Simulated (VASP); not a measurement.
# TaSb (rocksalt type): single point with revPBE

The system is TaSb (rocksalt type).

```
Ta Sb
1.0
     0.00000    2.57214    2.57214
     2.57214    0.00000    2.57214
     2.57214    2.57214    0.00000
Ta Sb
1 1
Cartesian
  0.0000 0.0000 0.0000
  2.5721 2.5721 2.5721
```

```json
{
  "Program": "VASP 6.6.1",
  "Task": "single point",
  "Functional": "revPBE",
  "Potentials or basis": "VASP PAW PBE potentials, release 64 (Ta_pv, Sb)",
  "Cutoff": "500 eV",
  "k mesh": "13 × 13 × 13",
  "Occupations": "fermi-dirac, width 0.05 eV",
  "Spin": "no spin polarisation",
  "Dipole correction": "no",
  "Further INCAR settings": "ALGO = Normal; EDIFF = 1e-06; NBANDS = 15"
}
```

```
Pressure               : 64.6 GPa
Band gap on the k mesh : zero (bands 8 and 9 overlap by 1.82 eV)
```

Levels at points of the mesh, in eV from the Fermi level:
```tsv
k point	band 5	band 6	band 7	band 8	band 9	band 10	band 11	band 12
(0.00, 0.00, 0.00)	-1.85	-1.85	-1.85	-0.68	-0.68	1.30	1.30	1.30
```

Wall time 42 s on 1 thread of Intel Xeon 8481C, with other jobs on the host, peak memory 0.19 GiB.

Caveat: the cell stands under pressure; the PAW data sets were made with another functional, which shifts forces and pressure a little; spin-orbit coupling is left out, which moves the levels of the heavy elements.
